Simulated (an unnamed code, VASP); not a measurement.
**Two plane-wave programs on PtS2**

```xyz
3
Lattice="3.5054 0.0000 0.0000 -1.7527 3.0358 0.0000 0.0000 0.0000 5.1227" Properties=species:S:1:pos:R:3 pbc="T T T"
Pt    0.0000    0.0000    0.0000
S     0.0000    2.0238    1.2481
S     1.7527    1.0119    3.8746
```

Change from the starting cell: biaxial_xy strain -1.3%.

Alike in both runs: task single point; functional HSE06; k mesh 6 × 6 × 4; no spin polarisation.

|  | VASP | unnamed code |
| --- | --- | --- |
| version | VASP 6.6.1 | unnamed code |
| potentials or method | VASP PAW PBE potentials, release 64 (Pt, S) | plane waves, PAW |
| plane-wave cutoff (eV) | 520 | 420 |
| occupations | gaussian, width 0.01 eV | fixed |
| valence electrons in the cell | 22 | 30 |

```tsv
	VASP	unnamed code	unnamed code less VASP
gap on the k mesh at the Fermi level (eV)	1.40	1.43	+0.025
pressure (GPa)	1.4	1.8	+0.46
traceless stress, the component that is largest in VASP (GPa)	-1.24	-1.34	-0.097
rms of the force components (eV/Å)	0.196	0.180	-0.0158
```

Atom by atom the forces differ by 0.016 eV/Å (rms over components). VASP's potentials hold 22 valence electrons a cell and the unnamed code's 30, so a difference there can come from the potentials and not from the codes. The unnamed code's warnings: stress exchange threshold loose, stress scf threshold loose.

Spin-orbit coupling is off throughout.
